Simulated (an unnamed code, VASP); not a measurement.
Al4P in VASP and in the unnamed code

The input INCAR:

```
PREC = Accurate ; ENCUT = 600
EDIFF = 1E-6 ; ISMEAR = 0
SIGMA = 0.1 ; LREAL = False
LASPH = True ; NELM = 80
ALGO = Normal ; ISIF = 3
LWAVE = False ; LCHARG = False
GGA = PE ; IBRION = 2
NSW = 100 ; EDIFFG = -0.01
```

KPOINTS

```
Automatic mesh
0
Gamma
  14 14 14
```

The input POSCAR:

```
Al4P
1.0
   -1.8455069607      1.8455069607      6.6320280289
    1.8455069607     -1.8455069607      6.6320280289
    1.8455069607      1.8455069607     -6.6320280289
Al P
4 1
Direct
    0.7500000000      0.2500000000      0.5000000000
    0.5962868624      0.5962868624      0.0000000000
    0.4037131376      0.4037131376      0.0000000000
    0.2500000000      0.7500000000      0.5000000000
    0.0000000000      0.0000000000      0.0000000000
```

Input for the unnamed code:

```yaml
crystal:
  lattice:
    - [-1.8455069607, 1.8455069607, 6.6320280289]
    - [1.8455069607, -1.8455069607, 6.6320280289]
    - [1.8455069607, 1.8455069607, -6.6320280289]
  atoms:
    - { symbol: Al, position: [0.75, 0.25, 0.5] }
    - { symbol: Al, position: [0.5962868624, 0.5962868624, 0.0] }
    - { symbol: Al, position: [0.4037131376, 0.4037131376, 0.0] }
    - { symbol: Al, position: [0.25, 0.75, 0.5] }
    - { symbol: P, position: [0.0, 0.0, 0.0] }
basis:
  ecutwfc: 420
kpoints:
  mp_grid: { grid: [14, 14, 14] }
hamiltonian:
  xc: pbe
scf:
  occupations: { method: gaussian, width: 0.1 }
output:
  forces: true
  stress: true
  eigenvalues: true
relax:
  adjacent_minimum: "off"
  f_tol: 0.01
  max_steps: 80
  cell: { stress_tol: 0.05 }
```

Change from the starting cell: species swapped into the BaIn4 type (I4/mmm, No. 139).

Alike in both runs: task relaxation of cell and atoms; functional PBE; k mesh 14 × 14 × 14; occupations gaussian, width 0.1 eV; no spin polarisation.

|  | VASP | unnamed code |
| --- | --- | --- |
| version | VASP 6.6.1 | unnamed code |
| potentials or method | VASP PAW PBE potentials, release 64 (Al, P) | scalar-relativistic, plane waves, PAW |
| plane-wave cutoff (eV) | 600 | 420 |
| valence electrons in the cell | 17 | 17 |

|  | VASP | unnamed code | unnamed code less VASP |
| --- | --- | --- | --- |
| gap on the k mesh at the Fermi level, each at its own relaxed structure (eV) | none | none | - |
| relaxed volume (Å³/atom) | 18.09 | 18.09 | -0.003 |
| relaxed length of the cell vector where the two differ most in proportion (Å) | 7.488 | 7.484 | -0.0043 |

A gap of «none» marks a metal or a gap that the smearing closes.

Noted on VASP's run: too few bands were computed for a metal, which touches its energy and stress.

How long it took:

|  | VASP | unnamed code |
| --- | --- | --- |
| wall time | not given | 168 s |
| run on | 1 core | 1 thread |
| processor | Intel Xeon Platinum 8488C (Sapphire Rapids) | Arm Neoverse V2 |
| launch command | `mpirun -np 1 vasp_std > vasp.out` | `dft run input.yaml --threads 1 --pin off --max-ram 2560MiB --backend cpu --events-out ev --progress --plain --runs-dir out` |

Each run was timed once on a shared host, so it is rough. The unnamed code's time covers its whole relaxation, of 11 steps. The unnamed code was a development build. These times show the scale of the cost.
